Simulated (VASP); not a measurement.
# SiRu in VASP: further runs

The runs below take SiRu through single point, with PBE, PBE+D3(BJ).

Everything below comes from runs of VASP 6.6.1. Logs are shortened: lines on timing, memory, paths and dates and some standing lists are left out, and cuts for length are marked.

## 1. The cell of the first run

It takes space group Pm-3m (No. 221, cubic). Conventional cell: a = 2.940 Å, b = 2.940 Å, c = 2.940 Å, α = 90.00°, β = 90.00°, γ = 90.00°. Si (site symmetry m-3m) has 8 Ru at 2.55 Å and 6 Si at 2.94 Å within 3.4 Å. Within 3.4 Å of Ru (site symmetry m-3m) lie 8 Si at 2.55 Å and 6 Ru at 2.94 Å.

## 2. Single point, PBE, collinear spin, ferromagnetic start

Input file INCAR:

```
SYSTEM = SiRu
  PREC = Accurate
  ENCUT = 500
  EDIFF = 1E-6
  ISMEAR = 0
  SIGMA = 0.1
  LREAL = .FALSE.
  LASPH = .TRUE.
  NELM = 200
  ALGO = Normal
  ISIF = 2
  LWAVE = .FALSE.
  LCHARG = .FALSE.
  ISPIN = 2
  MAGMOM = 0 1
  LORBIT = 11
  LMAXMIX = 4
  GGA = PE
  NBANDS = 20
  GGA_COMPAT = .FALSE.
```

Input file KPOINTS:

```
regular mesh
0
G
  6 6 6
  0 0 0
```

Input file POSCAR:

```
SiRu
1.0
    2.9403054233      0.0000000000      0.0000000000
    0.0000000000      2.9403054233      0.0000000000
    0.0000000000      0.0000000000      2.9403054233
Si Ru
1 1
Direct
    0.5000000000      0.5000000000      0.5000000000
    0.0000000000      0.0000000000      0.0000000000
```

Potentials or basis: VASP PAW PBE potentials, release 64 (Si, Ru_pv).

On the command line:

```sh
> cat potpaw_PBE.64/Si/POTCAR potpaw_PBE.64/Ru_pv/POTCAR > POTCAR
> mpirun -np 1 vasp_std > vasp.out
```

OUTCAR:

```text
SYSTEM = SiRu
   PREC = Accurate
   ENCUT = 500
   EDIFF = 1E-6
   ISMEAR = 0
   LREAL = .FALSE.
   LASPH = .TRUE.
   NELM = 200
   ISIF = 2
   ISPIN = 2
   LORBIT = 11
   GGA = PE

 ion  position               nearest neighbor table
   1  0.500  0.500  0.500-   2 2.55   2 2.55   2 2.55   2 2.55   2 2.55   2 2.55   2 2.55   2 2.55

   2  0.000  0.000  0.000-   1 2.55   1 2.55   1 2.55   1 2.55   1 2.55   1 2.55   1 2.55   1 2.55

  LATTYP: Found a simple cubic cell.
 ALAT       =     2.9403054233

  Lattice vectors:

 A1 = (   2.9403054233,   0.0000000000,   0.0000000000)
 A2 = (   0.0000000000,   2.9403054233,   0.0000000000)
 A3 = (   0.0000000000,   0.0000000000,   2.9403054233)

Analysis of symmetry for initial positions (statically):
=====================================================================
 Subroutine PRICEL returns:
 Original cell was already a primitive cell.

 Routine SETGRP: Setting up the symmetry group for a
 simple cubic supercell.

 Subroutine GETGRP returns: Found 48 space group operations
 (whereof 48 operations were pure point group operations)
 out of a pool of 48 trial point group operations.

The static configuration has the point symmetry O_h .

Analysis of symmetry for dynamics (positions and initial velocities):
=====================================================================
 Subroutine PRICEL returns:
 Original cell was already a primitive cell.

 Routine SETGRP: Setting up the symmetry group for a
 simple cubic supercell.

 Subroutine GETGRP returns: Found 48 space group operations
 (whereof 48 operations were pure point group operations)
 out of a pool of 48 trial point group operations.

The dynamic configuration has the point symmetry O_h .

Analysis of structural, dynamic, and magnetic symmetry:
=====================================================================
 Subroutine PRICEL returns:
 Original cell was already a primitive cell.

 Routine SETGRP: Setting up the symmetry group for a
 simple cubic supercell.

 Subroutine GETGRP returns: Found 48 space group operations
 (whereof 48 operations were pure point group operations)
 out of a pool of 48 trial point group operations.

The overall configuration has the point symmetry O_h .

 Subroutine INISYM returns: Found 48 space group operations
 (whereof 48 operations are pure point group operations),
 and found     1 'primitive' translations

----------------------------------------------------------------------------------------

                                     Primitive cell

  volume of cell :      25.4201

  direct lattice vectors                    reciprocal lattice vectors
     2.940305423  0.000000000  0.000000000     0.340100723  0.000000000  0.000000000
     0.000000000  2.940305423  0.000000000     0.000000000  0.340100723  0.000000000
     0.000000000  0.000000000  2.940305423     0.000000000  0.000000000  0.340100723

  length of vectors
     2.940305423  2.940305423  2.940305423     0.340100723  0.340100723  0.340100723

  position of ions in fractional coordinates (direct lattice)
     0.500000000  0.500000000  0.500000000
     0.000000000  0.000000000  0.000000000

  ion indices of the primitive-cell ions
   primitive index   ion index
                 1           1
                 2           2

----------------------------------------------------------------------------------------

 KPOINTS: regular mesh

Automatic generation of k-mesh.
 Grid dimensions read from file:
 generate k-points for:    6    6    6

 Generating k-lattice:

  Cartesian coordinates                     Fractional coordinates (reciprocal lattice)
     0.056683454  0.000000000  0.000000000     0.166666667  0.000000000  0.000000000
     0.000000000  0.056683454  0.000000000     0.000000000  0.166666667  0.000000000
     0.000000000  0.000000000  0.056683454     0.000000000  0.000000000  0.166666667

  Length of vectors
     0.056683454  0.056683454  0.056683454

  Shift w.r.t. Gamma in fractional coordinates (k-lattice)
     0.000000000  0.000000000  0.000000000

 Subroutine IBZKPT returns following result:
 ===========================================

 Found     20 irreducible k-points:

 Following reciprocal coordinates:
            Coordinates               Weight
  0.000000  0.000000  0.000000      1.000000
  0.166667  0.000000  0.000000      6.000000
  0.333333  0.000000  0.000000      6.000000
  0.500000  0.000000  0.000000      3.000000
  0.166667  0.166667  0.000000     12.000000
  0.333333  0.166667  0.000000     24.000000
[... 12 lines left out ...]
  0.500000  0.500000  0.333333      6.000000
  0.500000  0.500000  0.500000      1.000000
   k-points           NKPTS =     20   k-points in BZ     NKDIM =     20   number of bands    NBANDS=     20
   number of dos      NEDOS =    301   number of ions     NIONS =      2
   total plane-waves  NPLWV =  13824
   dimension x,y,z NGX =    24 NGY =   24 NGZ =   24
   dimension x,y,z NGXF=    48 NGYF=   48 NGZF=   48
[... 29 lines left out ...]
   EFERMI_NEDOS =   21; number of points for ismear=-14 and -15
   IALGO  =     38    algorithm
   IMIX   =      4    mixing-type and parameters
     AMIX     =   0.40;   BMIX     =  1.00
     AMIX_MAG =   1.60;   BMIX_MAG =  1.00
  volume/ion in A,a.u.               =      12.71        85.77
  Fermi-wavevector in a.u.,A,eV,Ry     =   1.459172  2.757436 28.969301  2.129184
  Thomas-Fermi vector in A             =   2.575771
   LORBIT       =     11    0 simple, 1 ext, 2 COOP (PROOUT), +10 PAW based schemes
   GGA     = PE    functional components
   LHFCALC =     F    Hartree Fock is set to
   AEXX    =    0.0000 exact exchange contribution
   IVDW    =     0    specifies the selected vdW correction
   LEPSILON=     F    determine dielectric tensor
   LRPA    =     F    only Hartree local field effects (RPA)
 spin polarized calculation
 Gauss-broadening in eV      SIGMA  =   0.10
  energy-cutoff  :      500.00
  volume of cell :       25.42
 maximum number of plane-waves:       661
 NGX is ok and might be reduce to    24
   NGX = 11   NGY = 11   NGZ = 11

 number of electron      18.0000001 magnetization       0.0003277

 number of electron      18.0000001 magnetization      -0.0001358

 Free energy of the ion-electron system (eV)
  ---------------------------------------------------
  ext. energy  EPLUGINS =         0.00000000
  ---------------------------------------------------
  free energy    TOTEN  =       -15.92320218 eV

  energy without entropy =      -15.91917260  energy(sigma->0) =      -15.92118739

 E-fermi :  13.4931     XC(G=0): -13.1170

 val. band max:       13.4735778757   @ k =   0.5000   0.3333   0.3333
 cond. band min:      13.6092411056   @ k =   0.3333   0.3333   0.3333
 fundamental gap:      0.1356632300
 Fermi energy:        13.4930992624

 spin component 1

 k-point     1 :       0.0000    0.0000    0.0000
  band No.  band energies     occupation
      1     -29.8566      1.00000
      2     -29.8566      1.00000
      3     -29.8566      1.00000
      4       0.0280      1.00000
      5       8.0419      1.00000
      6       8.0419      1.00000
[... 12 lines left out ...]
     19      31.8562      0.00000
     20      32.1586      0.00000
[... 415 lines left out ...]
 k-point    20 :       0.5000    0.5000    0.5000
  band No.  band energies     occupation
      1     -30.0468      1.00000
      2     -30.0468      1.00000
      3     -30.0468      1.00000
      4       6.1023      1.00000
      5       6.1023      1.00000
      6       6.1023      1.00000
[... 12 lines left out ...]
     19      35.7180      0.00000
     20      38.6278      0.00000
 Fermi energy:        13.4930992624

 spin component 2

 k-point     1 :       0.0000    0.0000    0.0000
  band No.  band energies     occupation
      1     -29.8567      1.00000
      2     -29.8567      1.00000
      3     -29.8567      1.00000
      4       0.0280      1.00000
      5       8.0419      1.00000
      6       8.0419      1.00000
[... 12 lines left out ...]
     19      31.8562      0.00000
     20      32.1586      0.00000
[... 415 lines left out ...]
 k-point    20 :       0.5000    0.5000    0.5000
  band No.  band energies     occupation
      1     -30.0469      1.00000
      2     -30.0469      1.00000
      3     -30.0469      1.00000
      4       6.1022      1.00000
      5       6.1022      1.00000
      6       6.1022      1.00000
[... 12 lines left out ...]
     19      35.7179      0.00000
     20      38.6277      0.00000

------------------------ aborting loop because EDIFF is reached ----------------------------------------

  FORCE on cell =-STRESS in cart. coord.  units (eV):
  Direction    XX          YY          ZZ          XY          YZ          ZX
  --------------------------------------------------------------------------------------
  -------------------------------------------------------------------------------------
  Total       -0.1031596     -0.1031596     -0.1031596     -0.0000000     -0.0000000      0.0000000
  in kB       -6.5019422     -6.5019422     -6.5019422     -0.0000000     -0.0000000      0.0000000
  external PRESSURE =      -6.5019422 kB  Pullay stress =       0.0000000 kB

 VOLUME and BASIS-vectors are now :
 -----------------------------------------------------------------------------
  energy-cutoff  :      500.00
  volume of cell :       25.42
      direct lattice vectors                 reciprocal lattice vectors
     2.940305423  0.000000000  0.000000000     0.340100723  0.000000000  0.000000000
     0.000000000  2.940305423  0.000000000     0.000000000  0.340100723  0.000000000
     0.000000000  0.000000000  2.940305423     0.000000000  0.000000000  0.340100723

 POSITION                                       TOTAL-FORCE (eV/Angst)
 -----------------------------------------------------------------------------------
      1.47015      1.47015      1.47015         0.000000      0.000000      0.000000
      0.00000      0.00000      0.00000         0.000000      0.000000      0.000000
 -----------------------------------------------------------------------------------
    total drift:                                0.000000      0.000000      0.000000

  FREE ENERGIE OF THE ION-ELECTRON SYSTEM (eV)
  ---------------------------------------------------
  free  energy   TOTEN  =       -15.9232021759 eV

  energy  without entropy=      -15.9191725963  energy(sigma->0) =      -15.92118739

 total charge

# of ion       s       p       d       tot
------------------------------------------
    1        0.739   0.825   0.000   1.564
    2        0.324   6.297   6.210  12.831
--------------------------------------------------
tot          1.063   7.121   6.210  14.395

 magnetization (x)

# of ion       s       p       d       tot
------------------------------------------
    1       -0.000  -0.000   0.000  -0.000
    2       -0.000  -0.000  -0.000  -0.000
--------------------------------------------------
tot         -0.000  -0.000  -0.000  -0.000
```

Wall time 23 s (1 thread of Intel Xeon 8259CL, shared host); peak memory 0.15 GiB.

Results:

```yaml
Free_energy: -15.9232 eV
Pressure: -0.7 GPa
Band_gap_on_the_k_mesh: zero (filled and empty bands overlap)
Net_moment: 0.00 μB per cell
Valence_electrons_inside_the_program's_atomic_spheres: Si 1.56; Ru 12.83
```

Levels at points of the mesh, in eV from the Fermi level:
Spin up:
| k point | band 7 | band 8 | band 9 | band 10 | band 11 | band 12 |
| --- | --- | --- | --- | --- | --- | --- |
| (0.00, 0.00, 0.00) | -1.38 | -1.38 | -1.38 | 2.13 | 2.13 | 2.13 |
| (0.50, 0.00, 0.00) | -3.73 | -3.73 | -1.06 | 0.62 | 5.05 | 8.18 |
| (0.50, 0.50, 0.00) | -4.63 | -2.90 | -2.90 | 0.13 | 2.62 | 3.85 |
| (0.50, 0.50, 0.50) | -3.73 | 0.24 | 0.24 | 2.32 | 2.32 | 2.32 |
Spin down:
| k point | band 6 | band 7 | band 8 | band 9 | band 10 | band 11 | band 12 | band 13 |
| --- | --- | --- | --- | --- | --- | --- | --- | --- |
| (0.00, 0.00, 0.00) | -5.45 | -1.38 | -1.38 | -1.38 | 2.13 | 2.13 | 2.13 | 8.86 |
| (0.50, 0.00, 0.00) | -4.51 | -3.73 | -3.73 | -1.06 | 0.62 | 5.05 | 8.18 | 8.18 |
| (0.50, 0.50, 0.00) | -4.63 | -4.63 | -2.90 | -2.90 | 0.13 | 2.62 | 3.85 | 5.40 |
| (0.50, 0.50, 0.50) | -7.39 | -3.73 | 0.24 | 0.24 | 2.32 | 2.32 | 2.32 | 5.77 |

Caveat: an empty level that is flat over the whole mesh marks a ghost state of the potentials, not a band.

## 3. Single point, PBE

Input file INCAR:

```
SYSTEM = SiRu
PREC = Accurate ; ENCUT = 500
EDIFF = 1E-6 ; ISMEAR = 0
SIGMA = 0.1 ; LREAL = .False.
LASPH = .True. ; NELM = 120
ALGO = Normal ; ISIF = 2
LWAVE = .False. ; LCHARG = .False.
GGA = PE ; NBANDS = 26
GGA_COMPAT = .False.
```

Input file KPOINTS:

```
regular mesh
0
Gamma
  4 4 6
  0 0 0
```

Input file POSCAR:

```
SiRu
1.0
    4.1622315405      0.0000000000      0.0000000000
    0.0000000000      4.1622315405      0.0000000000
    0.0000000000      0.0000000000      2.9346319757
Si Ru
2 2
Direct
    0.5000000000      0.5000000000      0.5000357048
    0.0000000000      0.0000000000      0.5000344988
    0.0000000000      0.5000000000      0.9999648932
    0.5000000000      0.0000000000      0.9999648932
```

Potentials or basis: VASP PAW PBE potentials, release 64 (Si, Ru_pv).

On the command line:

```sh
> cat potpaw_PBE.64/Si/POTCAR potpaw_PBE.64/Ru_pv/POTCAR > POTCAR
> mpirun -np 1 vasp_std > vasp.out
```

It took 38 s on 1 thread of Intel Xeon 8259CL, shared host; peak memory 0.17 GiB.

Results (log left out):

| Item | Value |
| --- | --- |
| Free energy | -31.8333 eV |
| Pressure | 0.0 GPa |
| Band gap on the k mesh | zero (bands 18 and 19 overlap by 0.96 eV) |

Levels at points of the mesh, in eV from the Fermi level:
```tsv
k point	band 16	band 17	band 18	band 19	band 20	band 21
(0.00, 0.00, 0.00)	-0.89	-0.88	-0.88	0.63	2.60	2.60
(0.50, 0.00, 0.00)	-2.23	-1.67	-1.67	1.26	1.26	2.90
(0.50, 0.50, 0.00)	-3.20	-0.56	-0.56	1.11	1.11	5.54
(0.00, 0.00, 0.50)	-0.57	0.73	0.75	1.15	2.81	2.81
(0.50, 0.00, 0.50)	-2.31	-0.97	-0.97	1.30	1.30	2.01
(0.50, 0.50, 0.50)	-2.42	-2.40	-2.40	0.64	0.64	3.12
```

Caveat: the k points lie up to 0.38 Å⁻¹ apart, too coarse for converged energies and pressures of a metal.

## 4. Single point, PBE

This run uses another cell than the first one, of 12.66 Å³/atom.

Input file INCAR:

```
SYSTEM = SiRu
PREC     = Accurate       ! precision mode
ENCUT    = 500            ! plane-wave cutoff, eV
EDIFF    = 1E-6           ! SCF threshold, eV
ISMEAR   = 0              ! smearing method
SIGMA    = 0.1            ! smearing width, eV
LREAL    = .False.        ! projectors in reciprocal space
LASPH    = .True.         ! aspherical terms in the spheres
NELM     = 120            ! most SCF steps
ALGO     = Normal         ! electronic algorithm
ISIF     = 2              ! what is computed and relaxed
LWAVE    = .False.        ! write WAVECAR
LCHARG   = .False.        ! write CHGCAR
GGA      = PE             ! functional
NBANDS   = 16             ! bands
GGA_COMPAT= .False.
```

Input file KPOINTS:

```
Automatic mesh
0
Gamma
  18 18 18
  0 0 0
```

Input file POSCAR:

```
SiRu
1.0
    2.9365202287      0.0000000000      0.0000000000
    0.0000000000      2.9365202287      0.0000000000
    0.0000000000      0.0000000000      2.9365202287
Si Ru
1 1
Direct
    0.5000000000      0.5000000000      0.5000000000
    0.0000000000      0.0000000000      0.0000000000
```

On the command line:

```sh
> cat potpaw_PBE.64/Si/POTCAR potpaw_PBE.64/Ru_pv/POTCAR > POTCAR
> mpirun -np 1 vasp_std > vasp.out
```

It took 80 s on 1 thread of Intel Xeon 8259CL, shared host; peak memory 0.2 GiB.

The run converged. Its results:

| Item | Value |
| --- | --- |
| Free energy | -15.9114 eV |
| Pressure | 0.0 GPa |
| Band gap on the k mesh | zero (bands 9 and 10 overlap by 1.19 eV) |

Levels at points of the mesh, in eV from the Fermi level:
```tsv
k point	band 5	band 6	band 7	band 8	band 9	band 10	band 11	band 12	band 13	band 14
(0.00, 0.00, 0.00)	-5.08	-5.08	-0.98	-0.98	-0.98	2.50	2.50	2.50	9.24	9.24
(0.50, 0.00, 0.00)	-8.26	-4.13	-3.36	-3.36	-0.66	1.03	5.40	8.58	8.58	9.27
(0.50, 0.50, 0.00)	-4.52	-4.28	-4.28	-2.52	-2.52	0.55	3.04	4.26	5.77	10.92
(0.50, 0.50, 0.50)	-7.04	-7.04	-3.38	0.65	0.65	2.70	2.70	2.70	6.18	6.18
```

## 5. Single point, PBE

This run uses another cell than the first one, of 12.67 Å³/atom.

Input file INCAR:

```
SYSTEM = SiRu
PREC = Accurate ; ENCUT = 500
EDIFF = 1E-6 ; ISMEAR = -1
SIGMA = 0.15 ; LREAL = .FALSE.
LASPH = .TRUE. ; NELM = 120
ALGO = Normal ; ISIF = 2
LWAVE = .FALSE. ; LCHARG = .FALSE.
GGA = PE ; NBANDS = 16
GGA_COMPAT = .FALSE.
```

Input file KPOINTS:

```
regular mesh
0
G
  20 20 20
  0 0 0
```

Input file POSCAR:

```
SiRu
1.0
    2.9369205553      0.0000000000      0.0000000000
    0.0000000000      2.9369205553      0.0000000000
    0.0000000000      0.0000000000      2.9369205553
Si Ru
1 1
Direct
    0.5000000000      0.5000000000      0.5000000000
    0.0000000000      0.0000000000      0.0000000000
```

On the command line:

```sh
> cat potpaw_PBE.64/Si/POTCAR potpaw_PBE.64/Ru_pv/POTCAR > POTCAR
> mpirun -np 1 vasp_std > vasp.out
```

It took 97 s on 1 thread of Intel Xeon 8259CL, shared host; peak memory 0.23 GiB.

It converged, with:

* Free energy: -15.9213 eV
* Pressure: 0.0 GPa
* Band gap on the k mesh: zero (bands 9 and 10 overlap by 1.13 eV)

Levels at points of the mesh, in eV from the Fermi level:
| k point | band 6 | band 7 | band 8 | band 9 | band 10 | band 11 | band 12 | band 13 |
| --- | --- | --- | --- | --- | --- | --- | --- | --- |
| (0.00, 0.00, 0.00) | -5.06 | -0.96 | -0.96 | -0.96 | 2.52 | 2.52 | 2.52 | 9.26 |
| (0.50, 0.00, 0.00) | -4.10 | -3.33 | -3.33 | -0.64 | 1.06 | 5.42 | 8.60 | 8.60 |
| (0.50, 0.50, 0.00) | -4.26 | -4.26 | -2.49 | -2.49 | 0.57 | 3.06 | 4.28 | 5.79 |
| (0.50, 0.50, 0.50) | -7.02 | -3.36 | 0.68 | 0.68 | 2.72 | 2.72 | 2.72 | 6.20 |

## 6. Single point, PBE+D3(BJ)

This run uses another cell than the first one, of 12.67 Å³/atom.

Input file INCAR:

```
PREC = Accurate
ENCUT = 500
EDIFF = 1E-6
ISMEAR = -1
SIGMA = 0.15
LREAL = False
LASPH = True
NELM = 120
ALGO = Normal
ISIF = 2
LWAVE = False
LCHARG = True
GGA = PE
IVDW = 12
LELF = True
LVHAR = True
NBANDS = 16
GGA_COMPAT = False
```

Input file KPOINTS:

```
Automatic mesh
0
Gamma
  20 20 20
```

POSCAR is that of step 5.

Potentials or basis: VASP PAW PBE potentials, release 64 (Si, Ru_pv).

On the command line:

```sh
> cat potpaw_PBE.64/Si/POTCAR potpaw_PBE.64/Ru_pv/POTCAR > POTCAR
> mpirun -np 1 vasp_std > vasp.out
```

Run time: 97 s. Hardware: 1 thread of Intel Xeon 8259CL, shared host; peak memory 0.23 GiB.

The run converged. Its results:

- Free energy: -17.0704 eV
- Pressure: -7.6 GPa
- Band gap on the k mesh: zero (bands 9 and 10 overlap by 1.13 eV)
- Dispersion energy per atom: -0.575 eV

Levels at points of the mesh, in eV from the Fermi level:
```tsv
k point	band 6	band 7	band 8	band 9	band 10	band 11	band 12	band 13
(0.00, 0.00, 0.00)	-5.06	-0.96	-0.96	-0.96	2.52	2.52	2.52	9.26
(0.50, 0.00, 0.00)	-4.10	-3.33	-3.33	-0.64	1.06	5.42	8.60	8.60
(0.50, 0.50, 0.00)	-4.26	-4.26	-2.49	-2.49	0.57	3.06	4.28	5.79
(0.50, 0.50, 0.50)	-7.02	-3.36	0.68	0.68	2.72	2.72	2.72	6.20
```

Caveat: the cell stands under tension.

## 7. The runs side by side

| level | spin | cell | k mesh | smearing | gap on the mesh (eV) | pressure (GPa) |
| --- | --- | --- | --- | --- | --- | --- |
| PBE | collinear, ferromagnetic start | a = 2.940 Å, 2 atoms, atomic positions A | 6 × 6 × 6 | gaussian 0.1 eV | none | -0.7 |
| PBE | off | a = 4.162, b = 4.162, c = 2.935 Å, 4 atoms, atomic positions B | 4 × 4 × 6 | gaussian 0.1 eV | none | 0.0 |
| PBE | off | a = 2.937 Å, 2 atoms, atomic positions A | 18 × 18 × 18 | gaussian 0.1 eV | none | 0.0 |
| PBE | off | a = 2.937 Å, 2 atoms, atomic positions A | 20 × 20 × 20 | fermi-dirac 0.15 eV | none | 0.0 |
| PBE+D3(BJ) | off | a = 2.937 Å, 2 atoms, atomic positions A | 20 × 20 × 20 | fermi-dirac 0.15 eV | none | -7.6 |

Alike in all rows: task single point; potentials or basis VASP PAW PBE potentials, release 64 (Si, Ru_pv); cutoff (eV) 500.

Caveats: some runs use coarse meshes; an empty level that is flat over the whole mesh marks a ghost state of the potentials, not a band (at least some runs); the cell stands under tension (at least some runs).

Total energies depend on the potentials used, so only differences within one code and one set of settings carry meaning.

The gap in the log of VASP goes by the Fermi energy; the results here count the filled bands.